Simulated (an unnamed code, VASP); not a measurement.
# Si3N4 in VASP and in the unnamed code

```
CELL_PARAMETERS angstrom
7.75238 0.00000 0.00000
-3.87619 6.71376 0.00000
0.00000 0.00000 5.61934
ATOMIC_POSITIONS crystal
Si 0.51247 0.08204 0.19300
Si 0.91796 0.43043 0.19300
Si 0.56957 0.48753 0.19300
Si 0.08204 0.51247 0.69300
Si 0.43043 0.91796 0.69300
Si 0.48753 0.56957 0.69300
Si 0.16716 0.25344 0.98517
Si 0.74656 0.91372 0.98517
Si 0.08628 0.83284 0.98517
Si 0.25344 0.16716 0.48517
Si 0.91372 0.74656 0.48517
Si 0.83284 0.08628 0.48517
N 0.00000 0.00000 0.98584
N 0.00000 0.00000 0.48584
N 0.33333 0.66667 0.63745
N 0.66667 0.33333 0.13745
N 0.34467 0.95446 0.96572
N 0.04554 0.39020 0.96572
N 0.60980 0.65533 0.96572
N 0.95446 0.34467 0.46572
N 0.39020 0.04554 0.46572
N 0.65533 0.60980 0.46572
N 0.31822 0.31481 0.23161
N 0.68519 0.00341 0.23161
N 0.99659 0.68178 0.23161
N 0.31481 0.31822 0.73161
N 0.00341 0.68519 0.73161
N 0.68178 0.99659 0.73161
```

Alike in both runs: functional r2SCAN; k mesh 4 × 4 × 6; no spin polarisation.

The unnamed code relaxed the structure, and its values are those at the end. VASP's run is a single point on that final structure, the one shown.

|  | VASP | unnamed code |
| --- | --- | --- |
| version | VASP 6.6.1 | unnamed code |
| potentials or method | VASP PAW PBE potentials, release 64 (Si, N) | scalar-relativistic, plane waves, PAW |
| plane-wave cutoff (eV) | 520 | 500 |
| occupations | gaussian, width 0.01 eV | fixed |
| valence electrons in the cell | 128 | 128 |

|  | VASP | unnamed code | unnamed code less VASP |
| --- | --- | --- | --- |
| pressure (GPa) | -0.2 | 0.0 | +0.16 |
| rms of the force components (eV/Å) | 0.004 | 0.000 | -0.0036 |

VASP's potentials were made for PBE, not for r2SCAN.

Run times:

- unnamed code: 63 s of wall time on 8 threads of an Intel Xeon Platinum 8259CL (Skylake/Cascade Lake), started by `dft run input.yaml --threads 8 --pin off --max-ram 20480MiB --backend cpu --events-out ev --progress --plain --runs-dir out`.

Each time is that of a single run on a shared host, so it is rough. The unnamed code's time covers its whole relaxation, of 8 steps. The unnamed code was a development build.
